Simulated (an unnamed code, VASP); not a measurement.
B: VASP beside the unnamed code

```
CELL_PARAMETERS angstrom
2.10059 0.00000 0.00000
-1.05030 1.81917 0.00000
0.00000 0.00000 6.86053
ATOMIC_POSITIONS crystal
B 0.00000 0.00000 0.00000
B 0.00000 0.00000 0.50000
B 0.33333 0.66667 0.25000
B 0.66667 0.33333 0.75000
```

Alike in both runs: task relaxation of cell and atoms; functional LDA; k mesh 17 × 17 × 5; occupations fermi-dirac, width 0.1 eV; no spin polarisation.

|  | VASP | unnamed code |
| --- | --- | --- |
| version | VASP 6.6.1 | unnamed code |
| potentials or method | VASP PAW LDA potentials, release 64 (B_h), cutoff 910 eV | plane waves (420 eV) with PAW, scalar-relativistic |
| valence electrons in the cell | 12 | 12 |

The unnamed code gave:

| Property | Result |
| --- | --- |
| relaxed volume (Å³/atom) | 8.64 |
| relaxed cell length with the largest relative difference (Å) | 13.872 |

Task: What did VASP give for the same quantities?

Result: Relaxed volume (Å³/atom): 7.24; relaxed cell length with the largest relative difference (Å): 11.602.

LDA's correlation is that of Perdew and Zunger in VASP and of Perdew and Wang (1992) in the unnamed code. One of these differences is far larger than is usual between the two programs; its cause wasn't traced.
